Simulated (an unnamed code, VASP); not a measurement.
**Two plane-wave programs on Sb5Se**

```
Sb Se
1.0
     6.00217    0.00000    0.00000
    -3.00109    5.19804    0.00000
     0.00000    0.00000    5.63217
Sb Se
5 1
Direct
  0.33333 0.66667 0.00000
  0.66667 0.33333 0.00000
  0.50000 0.00000 0.50000
  0.50000 0.50000 0.50000
  0.00000 0.50000 0.50000
  0.00000 0.00000 0.00000
```

Change from the starting cell: species swapped into the YRh5 type (P6/mmm, No. 191).

Alike in both runs: functional PBE; k mesh 6 × 6 × 8; occupations gaussian, width 0.1 eV; no spin polarisation.

The unnamed code relaxed the structure, and its values are those at the end. VASP's run is a single point on that final structure, the one shown.

|  | VASP | unnamed code |
| --- | --- | --- |
| version | VASP 6.6.1 | unnamed code |
| potentials or method | VASP PAW PBE potentials, release 64 (Sb, Se) | scalar-relativistic, plane waves, PAW |
| plane-wave cutoff (eV) | 520 | 420 |
| valence electrons in the cell | 31 | 91 |

The unnamed code gave:

- gap on the k mesh at the Fermi level (eV): none
- pressure (GPa): 0.0

**Question.** Estimate VASP's values.

**Answer.** gap on the k mesh at the Fermi level (eV): none; pressure (GPa): -0.1.

A gap of «none» marks a metal or a gap that the smearing closes. VASP's potentials hold 31 valence electrons a cell and the unnamed code's 91, so a difference there can come from the potentials and not from the codes.

Neither program's run includes spin-orbit coupling.

Time and hardware:

|  | unnamed code | VASP |
| --- | --- | --- |
| wall time | 88 s | not given |
| run on | 1 thread | 1 core |
| processor | Intel Xeon Platinum 8488C (Sapphire Rapids) | virtual AMD Turin |
| launch command | `dft run input.yaml --threads 1 --pin off --max-ram 2560MiB --backend cpu --events-out ev --progress --plain --runs-dir out` | `mpirun -np 1 vasp_std > vasp.out` |

Each run was timed once on a shared host, so it is rough. The unnamed code's time covers its whole relaxation, of 6 steps. The unnamed code was a development build.
